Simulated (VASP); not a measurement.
A run of VASP 6.6.1:

INCAR

```
SYSTEM = SbMo
PREC     = Accurate       ! precision mode
ENCUT    = 600            ! plane-wave cutoff, eV
EDIFF    = 1E-6           ! SCF threshold, eV
ISMEAR   = -1             ! smearing method
SIGMA    = 0.08           ! smearing width, eV
LREAL    = .False.        ! projectors in reciprocal space
LASPH    = .True.         ! aspherical terms in the spheres
NELM     = 60             ! most SCF steps
ALGO     = Normal         ! electronic algorithm
ISIF     = 3              ! what is computed and relaxed
LWAVE    = .False.        ! write WAVECAR
LCHARG   = .False.        ! write CHGCAR
GGA      = PS             ! functional
IBRION   = 2              ! ionic algorithm
NSW      = 60             ! ionic steps
EDIFFG   = -0.005         ! ionic threshold
PSTRESS  = 930.0
```

KPOINTS

```
Automatic mesh
0
Gamma
  13 13 12
  0 0 0
```

Contents of POSCAR:

```
SbMo
1.0
    3.2564434504      0.0000000000      0.0000000000
   -1.6282217252      2.8201627541      0.0000000000
    0.0000000000      0.0000000000      3.1913145814
Mo Sb
1 1
Direct
    0.0000000000      0.0000000000      0.0000000000
    0.3333333333      0.6666666667      0.5000000000
```

Potentials or basis: VASP PAW PBE potentials, release 64 (Mo_sv, Sb).

The run is started by

```sh
$ cat potpaw_PBE.64/Mo_sv/POTCAR potpaw_PBE.64/Sb/POTCAR > POTCAR
$ mpirun -np 1 vasp_std > vasp.out
```

Hardware: 1 thread of Intel(R) Xeon(R) Platinum 8488C (Sapphire Rapids), with other jobs on the host.

Question: Estimate the wall time of this run.

Answer: It took 5.6 min on 1 thread of Intel(R) Xeon(R) Platinum 8488C (Sapphire Rapids) (shared host), peak memory 0.23 GiB. Counts: scf iterations 89, k points 147, ion steps 12.
